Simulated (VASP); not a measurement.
# WS2 (l.pb) in VASP: single point with LDA

Aim: the single point of WS2 (l.pb) with LDA.

All numbers are computed with VASP 6.6.1; they aren't measurements. Logs are shortened: lines on timing, memory, paths and dates and some standing lists are left out, and cuts for length are marked.

## Step 1: The cell of the first run

The cell holds a slab with vacuum, 3 atoms: a = 3.126 Å, b = 3.126 Å, c = 24.768 Å, α = 90.00°, β = 90.00°, γ = 120.00°.

## Step 2: Single point, LDA

Contents of INCAR:

```
PREC = Accurate
ENCUT = 400
EDIFF = 1E-6
ISMEAR = 0
SIGMA = 0.04
LREAL = False
LASPH = True
NELM = 120
ALGO = Normal
ISIF = 2
LWAVE = False
LCHARG = False
LDIPOL = True
IDIPOL = 3
DIPOL = 0.5 0.5 0.647
GGA = CA
NBANDS = 20
GGA_COMPAT = False
NELMDL = -8
```

Contents of KPOINTS:

```
Automatic mesh
0
Gamma
  12 12 1
```

Contents of POSCAR:

```
WS2
1.0
    3.1255545508      0.0000000000      0.0000000000
   -1.5627772754      2.7068096419      0.0000000000
    0.0000000000      0.0000000000     24.7679726352
S W
2 1
Direct
    0.6666666667      0.3333333333      0.5833306330
    0.6666666667      0.3333333333      0.7109002224
    0.0000000000      1.0000000000      0.6480547072
```

Potentials or basis: VASP PAW LDA potentials, release 64 (S, W_sv).

Launch:

```sh
cat potpaw_LDA.64/S/POTCAR potpaw_LDA.64/W_sv/POTCAR > POTCAR
mpirun -np 1 vasp_std > vasp.out
```

OUTCAR:

```text
PREC = Accurate
   ENCUT = 400
   EDIFF = 1E-6
   ISMEAR = 0
   LREAL = False
   LASPH = True
   NELM = 120
   ISIF = 2
   GGA = CA
   NELMDL = -8

 ion  position               nearest neighbor table
   1  0.667  0.333  0.583-   3 2.41   3 2.41   3 2.41
   2  0.667  0.333  0.711-   3 2.38   3 2.38   3 2.38
   3  0.000  0.000  0.648-   2 2.38   2 2.38   2 2.38   1 2.41   1 2.41   1 2.41

  LATTYP: Found a hexagonal cell.
 ALAT       =     3.1255545508
 C/A-ratio  =     7.9243450187

  Lattice vectors:

 A1 = (   3.1255545508,   0.0000000000,   0.0000000000)
 A2 = (  -1.5627772754,   2.7068096419,   0.0000000000)
 A3 = (   0.0000000000,   0.0000000000,  24.7679726352)

Analysis of symmetry for initial positions (statically):
=====================================================================
 Subroutine PRICEL returns:
 Original cell was already a primitive cell.

 Routine SETGRP: Setting up the symmetry group for a
 hexagonal supercell.

 Subroutine GETGRP returns: Found  6 space group operations
 (whereof  6 operations were pure point group operations)
 out of a pool of 24 trial point group operations.

The static configuration has the point symmetry C_3v.

Analysis of symmetry for dynamics (positions and initial velocities):
=====================================================================
 Subroutine PRICEL returns:
 Original cell was already a primitive cell.

 Routine SETGRP: Setting up the symmetry group for a
 hexagonal supercell.

 Subroutine GETGRP returns: Found  6 space group operations
 (whereof  6 operations were pure point group operations)
 out of a pool of 24 trial point group operations.

The dynamic configuration has the point symmetry C_3v.

 Subroutine INISYM returns: Found  6 space group operations
 (whereof  6 operations are pure point group operations),
 and found     1 'primitive' translations

----------------------------------------------------------------------------------------

                                     Primitive cell

  volume of cell :     209.5440

  direct lattice vectors                    reciprocal lattice vectors
     3.125554551  0.000000000  0.000000000     0.319943224  0.184719307  0.000000000
    -1.562777275  2.706809642  0.000000000     0.000000000  0.369438613  0.000000000
     0.000000000  0.000000000 24.767972635     0.000000000  0.000000000  0.040374722

  length of vectors
     3.125554551  3.125554551 24.767972635     0.369438613  0.369438613  0.040374722

  position of ions in fractional coordinates (direct lattice)
     0.666666667  0.333333333  0.583330633
     0.666666667  0.333333333  0.710900222
     0.000000000  0.000000000  0.648054707

  ion indices of the primitive-cell ions
   primitive index   ion index
                 1           1
                 2           2
                 3           3

----------------------------------------------------------------------------------------

 KPOINTS: Automatic mesh

Automatic generation of k-mesh.
 Grid dimensions read from file:
 generate k-points for:   12   12    1

 Generating k-lattice:

  Cartesian coordinates                     Fractional coordinates (reciprocal lattice)
     0.026661935  0.015393276  0.000000000     0.083333333 -0.000000000  0.000000000
     0.000000000  0.030786551  0.000000000     0.000000000  0.083333333  0.000000000
     0.000000000  0.000000000  0.040374722     0.000000000  0.000000000  1.000000000

  Length of vectors
     0.030786551  0.030786551  0.040374722

  Shift w.r.t. Gamma in fractional coordinates (k-lattice)
     0.000000000  0.000000000  0.000000000

 Subroutine IBZKPT returns following result:
 ===========================================

 Found     19 irreducible k-points:

 Following reciprocal coordinates:
            Coordinates               Weight
  0.000000  0.000000  0.000000      1.000000
  0.083333 -0.000000  0.000000      6.000000
  0.166667 -0.000000  0.000000      6.000000
  0.250000 -0.000000  0.000000      6.000000
  0.333333 -0.000000  0.000000      6.000000
  0.416667 -0.000000  0.000000      6.000000
[... 11 lines left out ...]
  0.333333  0.250000  0.000000     12.000000
  0.333333  0.333333  0.000000      2.000000
   k-points           NKPTS =     19   k-points in BZ     NKDIM =     19   number of bands    NBANDS=     20
   number of dos      NEDOS =    301   number of ions     NIONS =      3
   total plane-waves  NPLWV =  64800
   dimension x,y,z NGX =    20 NGY =   20 NGZ =  162
   dimension x,y,z NGXF=    40 NGYF=   40 NGZF=  324
   ions per type =               2   1
   NGX,Y,Z   is equivalent  to a cutoff of  10.64, 10.64, 10.87 a.u.
   NGXF,Y,Z  is equivalent  to a cutoff of  21.28, 21.28, 21.75 a.u.
 SYSTEM =  unknown system
   PREC   = accura    normal or accurate (medium, high low for compatibility)
   ISTART =      0    job   : 0-new  1-cont  2-samecut
   ICHARG =      2    charge: 1-file 2-atom 10-const
   ISPIN  =      1    spin polarized calculation?
   LNONCOLLINEAR =      F non collinear calculations
   LSORBIT =      F    spin-orbit coupling
   LASPH  =      T    aspherical Exc in radial PAW
   ENCUT  =  400.0 eV  29.40 Ry    5.42 a.u.   5.10  5.10 40.39*2*pi/ulx,y,z
   NELM   =    120;   NELMIN=  2; NELMDL= -8     # of ELM steps
   EDIFF  = 0.1E-05   stopping-criterion for ELM
   LREAL  =      F    real-space projection
   EDIFFG = 0.1E-04   stopping-criterion for IOM
   NSW    =      0    number of steps for IOM
   IBRION =     -1    ionic relax: 0-MD 1-quasi-New 2-CG
   NFREE  =      0    steps in history (QN), initial steepest desc. (CG)
   ISIF   =      2    stress and relaxation
   ISYM   =      2    0-nonsym 1-usesym 2-fastsym
   POTIM  = 0.5000    time-step for ionic-motion
   TEBEG  =    0.0;   TEEND  =   0.0 temperature during run
   PSTRESS=    0.0 pullay stress
   NELECT =      26.0000    total number of electrons
   NUPDOWN=      -1.0000    fix difference up-down
   EMIN   =  10.00;   EMAX   =-10.00  energy-range for DOS
   EFERMI =   0.00;   METHOD = LEGACY
   ISMEAR =     0;   SIGMA  =   0.04  broadening in eV -4-tet -1-fermi 0-gaus
   EFERMI_NEDOS =   21; number of points for ismear=-14 and -15
   IALGO  =     38    algorithm
   IMIX   =      4    mixing-type and parameters
     AMIX     =   0.40;   BMIX     =  1.00
     AMIX_MAG =   1.60;   BMIX_MAG =  1.00
  volume/ion in A,a.u.               =      69.85       471.36
  Fermi-wavevector in a.u.,A,eV,Ry     =   0.816534  1.543025  9.071379  0.666728
  Thomas-Fermi vector in A             =   1.926819
   LORBIT       =      0    0 simple, 1 ext, 2 COOP (PROOUT), +10 PAW based schemes
   GGA     = CA    functional components
   LHFCALC =     F    Hartree Fock is set to
   AEXX    =    0.0000 exact exchange contribution
   IVDW    =     0    specifies the selected vdW correction
   LEPSILON=     F    determine dielectric tensor
   LRPA    =     F    only Hartree local field effects (RPA)
 non-spin polarized calculation
 Gauss-broadening in eV      SIGMA  =   0.04
  energy-cutoff  :      400.00
  volume of cell :      209.54
 maximum number of plane-waves:      3831
   NGX = 11   NGY = 11   NGZ = 81

 dipolmoment           0.000000      0.000000     -0.001391 electrons x Angstroem

 number of electron      26.0000009 magnetization

 dipolmoment           0.000000      0.000000      0.001278 electrons x Angstroem

 Free energy of the ion-electron system (eV)
  ---------------------------------------------------
  ext. energy  EPLUGINS =         0.00000000
  ---------------------------------------------------
  free energy    TOTEN  =       -26.13670174 eV

  energy without entropy =      -26.13670174  energy(sigma->0) =      -26.13670174

 E-fermi :  -2.2994     XC(G=0):  -3.2491

 val. band max:       -2.7097999822   @ k =   0.3333   0.3333   0.0000
 cond. band min:      -0.7692297280   @ k =   0.1667   0.1667   0.0000
 fundamental gap:      1.9405702542
 Fermi energy:        -2.2994107984

 k-point     1 :       0.0000    0.0000    0.0000
  band No.  band energies     occupation
      1     -76.1858      2.00000
      2     -40.7400      2.00000
      3     -40.5120      2.00000
      4     -40.5120      2.00000
      5     -17.5507      2.00000
      6     -15.8889      2.00000
[... 12 lines left out ...]
     19       2.8127      0.00000
     20       3.1200      0.00000

 k-point     2 :       0.0833   -0.0000    0.0000
  band No.  band energies     occupation
      1     -76.1843      2.00000
      2     -40.7349      2.00000
      3     -40.5403      2.00000
      4     -40.5185      2.00000
      5     -17.4270      2.00000
      6     -15.8421      2.00000
[... 12 lines left out ...]
     19       2.9566      0.00000
     20       3.4186      0.00000

 k-point     3 :       0.1667   -0.0000    0.0000
  band No.  band energies     occupation
      1     -76.1802      2.00000
      2     -40.7209      2.00000
      3     -40.6168      2.00000
      4     -40.5363      2.00000
      5     -17.0744      2.00000
      6     -15.7088      2.00000
[... 12 lines left out ...]
     19       3.3690      0.00000
     20       3.9093      0.00000

 k-point     4 :       0.2500   -0.0000    0.0000
  band No.  band energies     occupation
      1     -76.1745      2.00000
      2     -40.7200      2.00000
      3     -40.7016      2.00000
      4     -40.5605      2.00000
      5     -16.5483      2.00000
      6     -15.5119      2.00000
[... 314 lines left out ...]
 k-point    18 :       0.3333    0.2500    0.0000
  band No.  band energies     occupation
      1     -76.1612      2.00000
      2     -40.8503      2.00000
      3     -40.7281      2.00000
      4     -40.6562      2.00000
      5     -15.0001      2.00000
      6     -14.8680      2.00000
[... 12 lines left out ...]
     19       5.1597      0.00000
     20       6.4124      0.00000

 k-point    19 :       0.3333    0.3333    0.0000
  band No.  band energies     occupation
      1     -76.1604      2.00000
      2     -40.8171      2.00000
      3     -40.7785      2.00000
      4     -40.6537      2.00000
      5     -14.9176      2.00000
      6     -14.7953      2.00000
[... 12 lines left out ...]
     19       4.5501      0.00000
     20       6.5730      0.00000

------------------------ aborting loop because EDIFF is reached ----------------------------------------

 vacuum level on the upper side and lower side of the slab       (xc-potential included)         0.005        -0.021

  FORCE on cell =-STRESS in cart. coord.  units (eV):
  Direction    XX          YY          ZZ          XY          YZ          ZX
  --------------------------------------------------------------------------------------
  -------------------------------------------------------------------------------------
  Total       -0.3087479     -0.3087479     -1.1061939      0.0000000      0.0000000      0.0000000
  in kB       -2.3606918     -2.3606918     -8.4579787      0.0000000      0.0000000      0.0000000
  external PRESSURE =      -4.3931208 kB  Pullay stress =       0.0000000 kB

 VOLUME and BASIS-vectors are now :
 -----------------------------------------------------------------------------
  energy-cutoff  :      400.00
  volume of cell :      209.54
      direct lattice vectors                 reciprocal lattice vectors
     3.125554551  0.000000000  0.000000000     0.319943224  0.184719307  0.000000000
    -1.562777275  2.706809642  0.000000000     0.000000000  0.369438613  0.000000000
     0.000000000  0.000000000 24.767972635     0.000000000  0.000000000  0.040374722

 POSITION                                       TOTAL-FORCE (eV/Angst)
 -----------------------------------------------------------------------------------
      1.56278      0.90227     14.44792         0.000000      0.000000      0.718833
      1.56278      0.90227     17.60756        -0.000000      0.000000      0.045932
      0.00000      0.00000     16.05100         0.000000     -0.000000     -0.764765
 -----------------------------------------------------------------------------------
    total drift:                                0.000000     -0.000000     -0.000256

  FREE ENERGIE OF THE ION-ELECTRON SYSTEM (eV)
  ---------------------------------------------------
  free  energy   TOTEN  =       -26.1367017352 eV

  energy  without entropy=      -26.1367017352  energy(sigma->0) =      -26.13670174

 vacuum level on the upper side and lower side of the slab         3.200         3.172
```

Run time: 1.8 min. Hardware: 1 thread of AMD EPYC 7R13, shared host; peak memory 0.19 GiB.

What came out:

```yaml
Free_energy: -26.1367 eV
Largest_force: 0.765 eV/Å
Band_gap_on_the_k_mesh: 1.94 eV, indirect (least direct gap 2.05 eV)
```

Forces in eV/Å, atoms in the order of the input:
```
S    0.000  0.000  0.719
S    0.000  0.000  0.046
W    0.000  0.000 -0.765
```

Caveat: spin-orbit coupling is left out, which moves the levels of the heavy elements.
